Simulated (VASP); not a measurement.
# Pb (P6_3/mmc) in VASP: single point with PBEsol

Aim: the single point of Pb with PBEsol.

Everything below comes from runs of VASP 6.6.1. Logs are shortened: lines on timing, memory, paths and dates and some standing lists are left out, and cuts for length are marked.

## (1) The cell of the first run

It takes space group P6_3/mmc (No. 194, hexagonal). The conventional cell has a = 3.458 Å, b = 3.458 Å, c = 5.780 Å, α = 90.00°, β = 90.00°, γ = 120.00°. Within 4.5 Å of Pb (site symmetry -6m2) lie 12 Pb at 3.46 to 3.51 Å.

This isn't the form of Pb at room conditions, which is fcc.

## (2) Single point, PBEsol

The input, INCAR:

```
SYSTEM = Pb
PREC = Accurate
ENCUT = 520
EDIFF = 1E-6
ISMEAR = 0
SIGMA = 0.1
LREAL = .FALSE.
LASPH = .TRUE.
NELM = 60
ALGO = Fast
ISIF = 2
LWAVE = .FALSE.
LCHARG = .FALSE.
GGA = PS
NBANDS = 21
```

The input, KPOINTS:

```
Automatic mesh
0
G
  12 12 8
  0 0 0
```

The input, POSCAR:

```
Pb
1.0
    3.4584050546      0.0000000000      0.0000000000
   -1.7292025273      2.9950666339      0.0000000000
    0.0000000000      0.0000000000      5.7801308143
Pb
2
Direct
    0.3333333333      0.6666666667      0.2500000000
    0.6666666667      0.3333333333      0.7500000000
```

Potentials or basis: VASP PAW PBE potentials, release 64 (Pb_d).

Launch:

```bash
$ cat potpaw_PBE.64/Pb_d/POTCAR > POTCAR
$ mpirun -np 1 vasp_std > vasp.out
```

OUTCAR:

```text
SYSTEM = Pb
   PREC = Accurate
   ENCUT = 520
   EDIFF = 1E-6
   ISMEAR = 0
   LREAL = .FALSE.
   LASPH = .TRUE.
   NELM = 60
   ISIF = 2
   GGA = PS

 ion  position               nearest neighbor table
   1  0.333  0.667  0.250-   2 3.51   2 3.51   2 3.51   2 3.51   2 3.51   2 3.51
   2  0.667  0.333  0.750-   1 3.51   1 3.51   1 3.51   1 3.51   1 3.51   1 3.51

  LATTYP: Found a hexagonal cell.
 ALAT       =     3.4584050546
 C/A-ratio  =     1.6713284659

  Lattice vectors:

 A1 = (   3.4584050546,   0.0000000000,   0.0000000000)
 A2 = (  -1.7292025273,   2.9950666339,   0.0000000000)
 A3 = (   0.0000000000,   0.0000000000,   5.7801308143)

Analysis of symmetry for initial positions (statically):
=====================================================================
 Subroutine PRICEL returns:
 Original cell was already a primitive cell.

 Routine SETGRP: Setting up the symmetry group for a
 hexagonal supercell.

 Subroutine GETGRP returns: Found 24 space group operations
 (whereof 12 operations were pure point group operations)
 out of a pool of 24 trial point group operations.

The static configuration has the point symmetry D_3d.
 The point group associated with its full space group is D_6h.

Analysis of symmetry for dynamics (positions and initial velocities):
=====================================================================
 Subroutine PRICEL returns:
 Original cell was already a primitive cell.

 Routine SETGRP: Setting up the symmetry group for a
 hexagonal supercell.

 Subroutine GETGRP returns: Found 24 space group operations
 (whereof 12 operations were pure point group operations)
 out of a pool of 24 trial point group operations.

The dynamic configuration has the point symmetry D_3d.
 The point group associated with its full space group is D_6h.

 Subroutine INISYM returns: Found 24 space group operations
 (whereof 12 operations are pure point group operations),
 and found     1 'primitive' translations

----------------------------------------------------------------------------------------

                                     Primitive cell

  volume of cell :      59.8715

  direct lattice vectors                    reciprocal lattice vectors
     3.458405055  0.000000000  0.000000000     0.289150630  0.166941194  0.000000000
    -1.729202527  2.995066634  0.000000000     0.000000000  0.333882388  0.000000000
     0.000000000  0.000000000  5.780130814     0.000000000  0.000000000  0.173006465

  length of vectors
     3.458405055  3.458405055  5.780130814     0.333882388  0.333882388  0.173006465

  position of ions in fractional coordinates (direct lattice)
     0.333333333  0.666666667  0.250000000
     0.666666667  0.333333333  0.750000000

  ion indices of the primitive-cell ions
   primitive index   ion index
                 1           1
                 2           2

----------------------------------------------------------------------------------------

 KPOINTS: Automatic mesh

Automatic generation of k-mesh.
 Grid dimensions read from file:
 generate k-points for:   12   12    8

 Generating k-lattice:

  Cartesian coordinates                     Fractional coordinates (reciprocal lattice)
     0.024095886  0.013911766  0.000000000     0.083333333  0.000000000  0.000000000
     0.000000000  0.027823532  0.000000000     0.000000000  0.083333333  0.000000000
     0.000000000  0.000000000  0.021625808     0.000000000  0.000000000  0.125000000

  Length of vectors
     0.027823532  0.027823532  0.021625808

  Shift w.r.t. Gamma in fractional coordinates (k-lattice)
     0.000000000  0.000000000  0.000000000

 Subroutine IBZKPT returns following result:
 ===========================================

 Found     95 irreducible k-points:

 Following reciprocal coordinates:
            Coordinates               Weight
  0.000000  0.000000  0.000000      1.000000
  0.083333  0.000000  0.000000      6.000000
  0.166667  0.000000  0.000000      6.000000
  0.250000  0.000000  0.000000      6.000000
  0.333333  0.000000  0.000000      6.000000
  0.416667  0.000000  0.000000      6.000000
[... 16 lines left out ...]
  0.250000  0.000000  0.125000     12.000000
  0.333333  0.000000  0.125000     12.000000
 [... further k-points ...]
   k-points           NKPTS =     95   k-points in BZ     NKDIM =     95   number of bands    NBANDS=     21
   number of dos      NEDOS =    301   number of ions     NIONS =      2
   total plane-waves  NPLWV =  37632
   dimension x,y,z NGX =    28 NGY =   28 NGZ =   48
   dimension x,y,z NGXF=    56 NGYF=   56 NGZF=   96
   ions per type =               2
   NGX,Y,Z   is equivalent  to a cutoff of  13.46, 13.46, 13.81 a.u.
   NGXF,Y,Z  is equivalent  to a cutoff of  26.92, 26.92, 27.61 a.u.
 SYSTEM =  Pb
   PREC   = accura    normal or accurate (medium, high low for compatibility)
   ISTART =      0    job   : 0-new  1-cont  2-samecut
   ICHARG =      2    charge: 1-file 2-atom 10-const
   ISPIN  =      1    spin polarized calculation?
   LNONCOLLINEAR =      F non collinear calculations
   LSORBIT =      F    spin-orbit coupling
   LASPH  =      T    aspherical Exc in radial PAW
   ENCUT  =  520.0 eV  38.22 Ry    6.18 a.u.   6.43  6.43 10.75*2*pi/ulx,y,z
   NELM   =     60;   NELMIN=  2; NELMDL= -5     # of ELM steps
   EDIFF  = 0.1E-05   stopping-criterion for ELM
   LREAL  =      F    real-space projection
   EDIFFG = 0.1E-04   stopping-criterion for IOM
   NSW    =      0    number of steps for IOM
   IBRION =     -1    ionic relax: 0-MD 1-quasi-New 2-CG
   NFREE  =      0    steps in history (QN), initial steepest desc. (CG)
   ISIF   =      2    stress and relaxation
   ISYM   =      2    0-nonsym 1-usesym 2-fastsym
   POTIM  = 0.5000    time-step for ionic-motion
   TEBEG  =    0.0;   TEEND  =   0.0 temperature during run
   PSTRESS=    0.0 pullay stress
   NELECT =      28.0000    total number of electrons
   NUPDOWN=      -1.0000    fix difference up-down
   EMIN   =  10.00;   EMAX   =-10.00  energy-range for DOS
   EFERMI =   0.00;   METHOD = LEGACY
   ISMEAR =     0;   SIGMA  =   0.10  broadening in eV -4-tet -1-fermi 0-gaus
   EFERMI_NEDOS =   21; number of points for ismear=-14 and -15
   IALGO  =     68    algorithm
   IMIX   =      4    mixing-type and parameters
     AMIX     =   0.40;   BMIX     =  1.00
     AMIX_MAG =   1.60;   BMIX_MAG =  1.00
  volume/ion in A,a.u.               =      29.94       202.02
  Fermi-wavevector in a.u.,A,eV,Ry     =   1.270733  2.401336 21.970162  1.614761
  Thomas-Fermi vector in A             =   2.403704
   LORBIT       =      0    0 simple, 1 ext, 2 COOP (PROOUT), +10 PAW based schemes
   GGA     = PS    functional components
   LHFCALC =     F    Hartree Fock is set to
   AEXX    =    0.0000 exact exchange contribution
   IVDW    =     0    specifies the selected vdW correction
   LEPSILON=     F    determine dielectric tensor
   LRPA    =     F    only Hartree local field effects (RPA)
 non-spin polarized calculation
 RMM-DIIS sequential band-by-band and
 Gauss-broadening in eV      SIGMA  =   0.10
  energy-cutoff  :      520.00
  volume of cell :       59.87
 maximum number of plane-waves:      1641
 NGX is ok and might be reduce to    28
   NGX = 13   NGY = 13   NGZ = 21

 number of electron      28.0000006 magnetization

 Free energy of the ion-electron system (eV)
  ---------------------------------------------------
  ext. energy  EPLUGINS =         0.00000000
  ---------------------------------------------------
  free energy    TOTEN  =        -7.97304864 eV

  energy without entropy =       -7.96611446  energy(sigma->0) =       -7.96958155

 E-fermi :   7.1875     XC(G=0): -10.4042

 val. band max:        7.1505966186   @ k =   0.4167   0.1667   0.0000
 cond. band min:       7.2120241600   @ k =   0.2500   0.0000   0.0000
 fundamental gap:      0.0614275414
 Fermi energy:         7.1875279686

 k-point     1 :       0.0000    0.0000    0.0000
  band No.  band energies     occupation
      1      -9.7959      2.00000
      2      -9.7744      2.00000
      3      -9.7405      2.00000
      4      -9.7405      2.00000
      5      -9.7203      2.00000
      6      -9.7203      2.00000
[... 13 lines left out ...]
     20      16.4988      0.00000
     21      18.8257      0.00000

 k-point     2 :       0.0833    0.0000    0.0000
  band No.  band energies     occupation
      1      -9.7912      2.00000
      2      -9.7724      2.00000
      3      -9.7329      2.00000
      4      -9.7223      2.00000
      5      -9.7173      2.00000
      6      -9.7026      2.00000
[... 13 lines left out ...]
     20      17.1688      0.00000
     21      18.1323      0.00000

 k-point     3 :       0.1667    0.0000    0.0000
  band No.  band energies     occupation
      1      -9.8126      2.00000
      2      -9.7451      2.00000
      3      -9.7317      2.00000
      4      -9.6816      2.00000
      5      -9.6784      2.00000
      6      -9.6722      2.00000
[... 13 lines left out ...]
     20      17.0213      0.00000
     21      18.0349      0.00000

 k-point     4 :       0.2500    0.0000    0.0000
  band No.  band energies     occupation
      1      -9.8485      2.00000
      2      -9.7511      2.00000
      3      -9.7210      2.00000
      4      -9.6959      2.00000
      5      -9.6904      2.00000
      6      -9.6132      2.00000
[... 13 lines left out ...]
     20      16.4780      0.00000
     21      17.7763      0.00000

 k-point     5 :       0.3333    0.0000    0.0000
  band No.  band energies     occupation
      1      -9.8836      2.00000
      2      -9.7694      2.00000
      3      -9.7637      2.00000
      4      -9.7101      2.00000
      5      -9.6522      2.00000
      6      -9.6079      2.00000
[... 13 lines left out ...]
     20      16.0471      0.00000
     21      17.6400      0.00000
[... 382 lines left out ...]
     20      17.1041      0.00000
     21      18.3028      0.00000

 k-point    22 :       0.1667    0.0000    0.1250
  band No.  band energies     occupation
      1      -9.8106      2.00000
      2      -9.7463      2.00000
      3      -9.7403      2.00000
      4      -9.6974      2.00000
      5      -9.6875      2.00000
      6      -9.6571      2.00000
[... 13 lines left out ...]
     20      17.0093      0.00000
     21      17.2761      0.00000

 k-point    23 :       0.2500    0.0000    0.1250
  band No.  band energies     occupation
      1      -9.8456      2.00000
      2      -9.7554      2.00000
      3      -9.7407      2.00000
      4      -9.6861      2.00000
      5      -9.6760      2.00000
      6      -9.6227      2.00000
[... 13 lines left out ...]
     20      15.9730      0.00000
     21      16.9603      0.00000

 k-point    24 :       0.3333    0.0000    0.1250
  band No.  band energies     occupation
      1      -9.8797      2.00000
      2      -9.7743      2.00000
      3      -9.7730      2.00000
      4      -9.7026      2.00000
      5      -9.6438      2.00000
      6      -9.6227      2.00000
[... 13 lines left out ...]
     20      15.5429      0.00000
     21      17.2031      0.00000

 [... further k-points ...]

------------------------ aborting loop because EDIFF is reached ----------------------------------------

  FORCE on cell =-STRESS in cart. coord.  units (eV):
  Direction    XX          YY          ZZ          XY          YZ          ZX
  --------------------------------------------------------------------------------------
  -------------------------------------------------------------------------------------
  Total       -0.0597025     -0.0597025     -0.0397447     -0.0000000      0.0000000      0.0000000
  in kB       -1.5976545     -1.5976545     -1.0635804     -0.0000000      0.0000000      0.0000000
  external PRESSURE =      -1.4196298 kB  Pullay stress =       0.0000000 kB

 VOLUME and BASIS-vectors are now :
 -----------------------------------------------------------------------------
  energy-cutoff  :      520.00
  volume of cell :       59.87
      direct lattice vectors                 reciprocal lattice vectors
     3.458405055  0.000000000  0.000000000     0.289150630  0.166941194  0.000000000
    -1.729202527  2.995066634  0.000000000     0.000000000  0.333882388  0.000000000
     0.000000000  0.000000000  5.780130814     0.000000000  0.000000000  0.173006465

 POSITION                                       TOTAL-FORCE (eV/Angst)
 -----------------------------------------------------------------------------------
     -0.00000      1.99671      1.44503        -0.000000      0.000000      0.000000
      1.72920      0.99836      4.33510         0.000000     -0.000000      0.000000
 -----------------------------------------------------------------------------------
    total drift:                               -0.000000      0.000000      0.000000

  FREE ENERGIE OF THE ION-ELECTRON SYSTEM (eV)
  ---------------------------------------------------
  free  energy   TOTEN  =        -7.9730486398 eV

  energy  without entropy=       -7.9661144590  energy(sigma->0) =       -7.96958155
```

Run time: 3.7 min. Hardware: 1 thread of Intel Xeon 8259CL, shared host; peak memory 0.25 GiB.

What came out:

| Property | Result |
| --- | --- |
| Free energy | -7.9730 eV |
| Pressure | -0.1 GPa |
| Band gap on the k mesh | zero (bands 14 and 15 overlap by 8.02 eV) |

Caveat: the PAW data sets were made with another functional, which shifts forces and pressure a little; spin-orbit coupling is left out, which moves the levels of the heavy elements.
